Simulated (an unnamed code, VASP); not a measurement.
SiC: VASP beside the unnamed code

```
Si C
1.0
     3.07569    0.00000    0.00000
    -1.53785    2.66363    0.00000
     0.00000    0.00000   10.07065
Si C
4 4
Direct
  0.00000 0.00000 0.18789
  0.00000 0.00000 0.68789
  0.33333 0.66667 0.43784
  0.66667 0.33333 0.93784
  0.00000 0.00000 0.00046
  0.00000 0.00000 0.50046
  0.33333 0.66667 0.24980
  0.66667 0.33333 0.74980
```

Alike in both runs: functional HSE06; k mesh 8 × 8 × 2; occupations fermi-dirac, width 0.05 eV; no spin polarisation.

|  | VASP | unnamed code |
| --- | --- | --- |
| version | VASP 6.6.1 | unnamed code |
| potentials or method | VASP PAW PBE potentials, release 64 (Si, C) | unnamed-code PAW |
| plane-wave cutoff (eV) | 520 | 420 |
| valence electrons in the cell | 32 | 32 |
| task | single point | band structure |

|  | VASP | unnamed code | unnamed code less VASP |
| --- | --- | --- | --- |
| gap on the k mesh at the Fermi level (eV) | 3.14 | 3.14 | -0.005 |
| least direct gap on the mesh (eV) | 4.38 | 4.38 | -0.008 |
| pressure (GPa) | -1.1 | -0.8 | +0.38 |
| traceless stress, the component that is largest in VASP (GPa) | -0.13 | -0.15 | -0.017 |
| rms of the force components (eV/Å) | 0.004 | 0.004 | +0.0008 |

Atom by atom the forces differ by 0.001 eV/Å (rms over components). The functional is the same, so the differences come from potentials, cutoffs and numerics.

Run times:

- unnamed code: 83 s of wall time on 1 NVIDIA H100 GPU, with 2 threads of an AMD EPYC 7R13 (Zen 3).

Each time is that of a single run on a shared host, so it is rough. A time includes anything else that the run computed. The unnamed code was a development build. These times show the scale of the cost.
